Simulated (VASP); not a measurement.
Write the native input for VASP 6.6.1 that does the following.

```yaml
Task: single point
Functional: PBE
Potentials_or_basis: VASP PAW PBE potentials, release 64 (B, Ru_pv)
Cutoff: 500 eV
k_mesh: 3 × 3 × 3
Occupations: gaussian, width 0.2 eV
Spin: no spin polarisation
Dipole_correction: no
Further_INCAR_settings: ALGO = Normal; EDIFF = 1e-06; NBANDS = 70
```

The structure of BRu4 lies in POSCAR:

```
BRu4
1.0
    5.1967771519      0.0000000000      0.0000000000
    0.0000000000      5.1967771519      0.0000000000
    0.0000000000      0.0000000000      5.1967771519
B Ru
2 8
Direct
    0.0000000000      0.0000000000      0.0000000000
    0.5000000000      0.5000000000      0.5000000000
    0.7581734532      0.7581734532      0.7581734532
    0.2418265468      0.2418265468      0.7581734532
    0.2418265468      0.7581734532      0.2418265468
    0.7581734532      0.2418265468      0.2418265468
    0.7581734532      0.7581734532      0.2418265468
    0.2418265468      0.2418265468      0.2418265468
    0.7581734532      0.2418265468      0.7581734532
    0.2418265468      0.7581734532      0.7581734532
```

The cell was generated, and may not be a known phase.

The input as run:

INCAR

```
PREC = Accurate
ENCUT = 500
EDIFF = 1E-6
ISMEAR = 0
SIGMA = 0.2
LREAL = F
LASPH = T
NELM = 120
ALGO = Normal
ISIF = 2
LWAVE = F
LCHARG = F
GGA = PE
NBANDS = 70
GGA_COMPAT = F
```

KPOINTS

```
regular mesh
0
Gamma
  3 3 3
```

Potentials or basis: VASP PAW PBE potentials, release 64 (B, Ru_pv).

The run is started by

```bash
$ cat potpaw_PBE.64/B/POTCAR potpaw_PBE.64/Ru_pv/POTCAR > POTCAR
$ mpirun -np 1 vasp_std > vasp.out
```

Results of the run:

```json
{
 "Pressure": "0.5 GPa",
 "Largest force": "0.139 eV/Å",
 "Band gap on the k mesh": "zero (bands 59 and 60 overlap by 0.12 eV)"
}
```

Caveat: the k points lie up to 0.40 Å⁻¹ apart.

Run time: 39 s on 1 thread of Intel(R) Xeon(R) Processor (Emerald Rapids), on a shared host, peak memory 0.24 GiB.
